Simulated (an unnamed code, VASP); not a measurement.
**One calculation of Zr4Si3, two programs**

```
Zr Si
1.0
     4.95265    0.00000    0.00000
     0.00000    4.95265    0.00000
     0.00000    0.00000    4.95265
Zr Si
4 3
Direct
  0.72378 0.27622 0.27622
  0.27622 0.72378 0.27622
  0.27622 0.27622 0.72378
  0.72378 0.72378 0.72378
  0.00000 0.00000 0.50000
  0.50000 0.00000 0.00000
  0.00000 0.50000 0.00000
```

Change from the starting cell: species swapped into the Si3As4 type (P-43m, No. 215).

Alike in both runs: task relaxation of cell and atoms; functional PBE; k mesh 3 × 3 × 3; occupations gaussian, width 0.2 eV; no spin polarisation.

```csv
,VASP,unnamed code
version,VASP 6.6.1,unnamed code
potentials or method,"VASP PAW PBE potentials, release 64 (Zr_sv, Si), cutoff 500 eV","scalar-relativistic, plane waves, PAW"
valence electrons in the cell,60,60
```

```csv
,VASP,unnamed code,unnamed code less VASP
"gap on the k mesh at the Fermi level, each at its own relaxed structure (eV)",none,none,-
relaxed volume (Å³/atom),24.88,24.99,+0.114
relaxed cell length with the largest relative difference (Å),5.584,5.593,+0.0085
```

A gap of «none» marks a metal or a gap that the smearing closes.

The k mesh is coarse, so the values compare programs but aren't converged. Noted on VASP's run: the volume moved by over 15 %.

Time and hardware:

- unnamed code: 11 s of wall time on 1 thread of an Intel Xeon Platinum 8488C (Sapphire Rapids), started by `dft run input.yaml --threads 1 --pin off --max-ram 2560MiB --backend cpu --events-out ev --progress --plain --runs-dir out`.

Each run was timed once on a shared host, so it is rough. The unnamed code's time covers its whole relaxation, of 6 steps. The unnamed code was a development build. These times show the scale of the cost.
